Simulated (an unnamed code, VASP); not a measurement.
## W3N2: VASP beside the unnamed code

```
W N
1.0
     3.03334    0.00000    0.00000
    -1.51667    2.62695    0.00000
     0.00000    0.00000    9.85156
W N
3 2
Direct
  0.00000 0.00000 0.00000
  0.33333 0.66667 0.77408
  0.66667 0.33333 0.22592
  0.33333 0.66667 0.31894
  0.66667 0.33333 0.68106
```

Alike in both runs: functional PBE; k mesh 6 × 6 × 4; occupations gaussian, width 0.1 eV; no spin polarisation.

The unnamed code relaxed the structure, and its values are those at the end. VASP's run is a single point on that final structure, the one shown.

|  | VASP | unnamed code |
| --- | --- | --- |
| version | VASP 6.6.1 | unnamed code |
| potentials or method | VASP PAW PBE potentials, release 64 (W_sv, N) | scalar-relativistic, plane waves, PAW |
| plane-wave cutoff (eV) | 520 | 420 |
| valence electrons in the cell | 52 | 52 |

```tsv
	VASP	unnamed code	unnamed code less VASP
gap on the k mesh at the Fermi level (eV)	none	none	-
pressure (GPa)	0.9	0.1	-0.88
rms of the force components (eV/Å)	0.063	0.002	-0.0612
```

A gap of «none» marks a metal or a gap that the smearing closes. With one functional, cell and mesh, what is left measures potentials, basis and numerics.

The k mesh is coarse, so the values compare programs but aren't converged. Neither program's run includes spin-orbit coupling.

How long it took:

|  | VASP | unnamed code |
| --- | --- | --- |
| wall time | not given | 186 s |
| run on | 1 core | 1 thread |
| processor | Intel Xeon Platinum 8488C (Sapphire Rapids) | Arm Neoverse N1 |
| launch command | `mpirun -np 1 vasp_std > vasp.out` | `dft run input.yaml --threads 1 --pin off --max-ram 2560MiB --backend cpu --events-out ev --progress --plain --runs-dir out` |

Each run was timed once on a shared host, so it is rough. The unnamed code's time covers its whole relaxation, of 33 steps. The unnamed code was a development build. These times show the scale of the cost.
